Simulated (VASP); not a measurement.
TaC: single point with PBE

Crystal: TaC.

```xyz
2
Lattice="3.1438 0.0000 0.0000 1.5719 2.7226 0.0000 1.5719 0.9075 2.5669" Properties=species:S:1:pos:R:3 pbc="T T T"
Ta    0.0000    0.0000    0.0000
C     3.1438    1.8151    1.2834
```

- Program: VASP 6.6.1
- Task: single point
- Functional: PBE
- Potentials or basis: VASP PAW PBE potentials, release 64 (Ta_pv, C)
- Cutoff: 520 eV
- k mesh: 10 × 10 × 10
- Occupations: gaussian, width 0.05 eV
- Spin: no spin polarisation
- Dipole correction: no
- k mesh for the DOS: 15 × 15 × 15
- Occupations for the DOS: tetrahedron
- Further INCAR settings: ALGO = Normal; EDIFF = 1e-06

```json
{
 "Valence electrons inside the program's atomic spheres": "Ta 8.98; C 2.46"
}
```

Levels at points of the mesh, in eV from the Fermi level:
```tsv
k point	band 5	band 6	band 7	band 8	band 9	band 10	band 11
(0.00, 0.00, 0.00)	-1.38	-1.38	-1.38	-0.52	-0.52	-0.52	0.63
```

Wall time 28 s on 1 thread of Intel Xeon 8259CL (shared host), peak memory 0.16 GiB.

Caveat: spin-orbit coupling is left out, which moves the levels of the heavy elements.
